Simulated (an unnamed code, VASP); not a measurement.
# Tl in VASP and in the unnamed code

```
Tl
1.0
     0.00000    2.31932    2.31932
     2.31932    0.00000    2.31932
     2.31932    2.31932    0.00000
Tl
1
Direct
  0.00000 0.00000 0.00000
```

Alike in both runs: task single point; functional LDA; k mesh 13 × 13 × 13; occupations fermi-dirac, width 0.1 eV; no spin polarisation.

```csv
,VASP,unnamed code
version,VASP 6.6.1,unnamed code
potentials or method,"VASP PAW LDA potentials, release 64 (Tl_d), cutoff 520 eV","plane waves (420 eV) with PAW, scalar-relativistic"
valence electrons in the cell,13,13
```

```tsv
	VASP	unnamed code	unnamed code less VASP
pressure (GPa)	4.6	4.5	-0.15
```

LDA's correlation is that of Perdew and Zunger in VASP and of Perdew and Wang (1992) in the unnamed code.

Spin-orbit coupling is off throughout.

How long it took:

- unnamed code: 1.1 s of wall time on 2 threads of an Arm Neoverse V1, started by `dft run input.yaml --threads 2 --pin off --max-ram 5120MiB --backend cpu --events-out ev --progress --plain --runs-dir out`.

Each time is that of a single run on a shared host, so it is rough. A time includes anything else that the run computed. The unnamed code was a development build.
